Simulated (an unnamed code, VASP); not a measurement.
# Two plane-wave programs on Pd

Contents of INCAR:

```
SYSTEM = Pd
ALGO = Normal
EDIFF = 1E-6
ENCUT = 520
ISIF = 2
ISMEAR = -1
LASPH = .TRUE.
LCHARG = .TRUE.
LELF = .TRUE.
LREAL = .FALSE.
LVHAR = .TRUE.
LWAVE = .FALSE.
NBANDS = 11
NELM = 80
PREC = Accurate
SIGMA = 0.1
```

The input KPOINTS:

```
k-points
0
G
  23 23 23
  0 0 0
```

The input POSCAR:

```
Pd
1.0
    0.0000000000      1.9464221876      1.9464221876
    1.9464221876      0.0000000000      1.9464221876
    1.9464221876      1.9464221876      0.0000000000
Pd
1
Direct
    0.0000000000      0.0000000000      0.0000000000
```

Input for the unnamed code:

```yaml
crystal:
  lattice:
    - [0.0, 1.9464221876, 1.9464221876]
    - [1.9464221876, 0.0, 1.9464221876]
    - [1.9464221876, 1.9464221876, 0.0]
  atoms:
    - { symbol: Pd, position: [0.0, 0.0, 0.0] }
hamiltonian:
  xc: lda
  pseudopotentials:
    kind: paw
    paw:
      Pd: "pseudopotentials/Pd.paw"
basis:
  ecutwfc: 420
  fft_grid_basis: typed
kpoints:
  mp_grid: { grid: [23, 23, 23], shift: [0, 0, 0] }
magnetization:
  spin_polarized: false
scf:
  occupations: { method: fermi_dirac, width: 0.1 }
output:
  stress: true
```

Alike in both runs: task single point; functional LDA; k mesh 23 × 23 × 23; occupations fermi-dirac, width 0.1 eV; no spin polarisation.

```csv
,VASP,unnamed code
version,VASP 6.6.1,unnamed code
potentials or method,"VASP PAW LDA potentials, release 64 (Pd), cutoff 520 eV","plane waves (420 eV) with PAW, scalar-relativistic"
valence electrons in the cell,10,18
```

```tsv
	VASP	unnamed code	unnamed code less VASP
pressure (GPa)	-7.8	-8.1	-0.26
```

LDA's correlation is that of Perdew and Zunger in VASP and of Perdew and Wang (1992) in the unnamed code. VASP's potentials hold 10 valence electrons a cell and the unnamed code's 18, so a difference there can come from the potentials and not from the codes.
